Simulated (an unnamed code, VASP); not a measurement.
One calculation of Zr, two programs

```
Zr
1.0
    -1.79190    1.79190    1.81000
     1.79190   -1.79190    1.81000
     1.79190    1.79190   -1.81000
Zr
1
Cartesian
  0.0000 0.0000 0.0000
```

Change from the starting cell: equal xx and yy strain of -1 %, crystal datasets.

Alike in both runs: task electric field gradients; functional LDA; k mesh 16 × 16 × 16; occupations fermi-dirac, width 0.03 eV; no spin polarisation.

|  | VASP | unnamed code |
| --- | --- | --- |
| version | VASP 6.6.1 | unnamed code |
| potentials or method | VASP PAW LDA potentials, release 64 (Zr_sv), cutoff 520 eV | all-electron PAW with datasets made for the crystal, scalar-relativistic |

|  | VASP | unnamed code | unnamed code less VASP |
| --- | --- | --- | --- |
| pressure (GPa) | -8.1 | -8.2 | -0.05 |
| traceless stress, the component that is largest in VASP (GPa) | 0.15 | 0.15 | 0.000 |
| size of Vzz on the site where it differs most (V/Å²) | 0.7 | 0.7 | +0.03 |

LDA's correlation is that of Perdew and Zunger in VASP and of Perdew and Wang (1992) in the unnamed code. The unnamed code ran all-electron here, and VASP with PAW potentials.

Run times:

- unnamed code: 12 s of wall time on 1 thread of an Arm Neoverse V2, started by `dft run input.yaml --threads 1 --pin off --max-ram 3072MiB --backend cpu --events-out ev --progress --plain --runs-dir out`.

Each time is that of a single run on a host shared with other jobs, which can slow it. A run may also have computed things that aren't shown. The unnamed code was a development build.
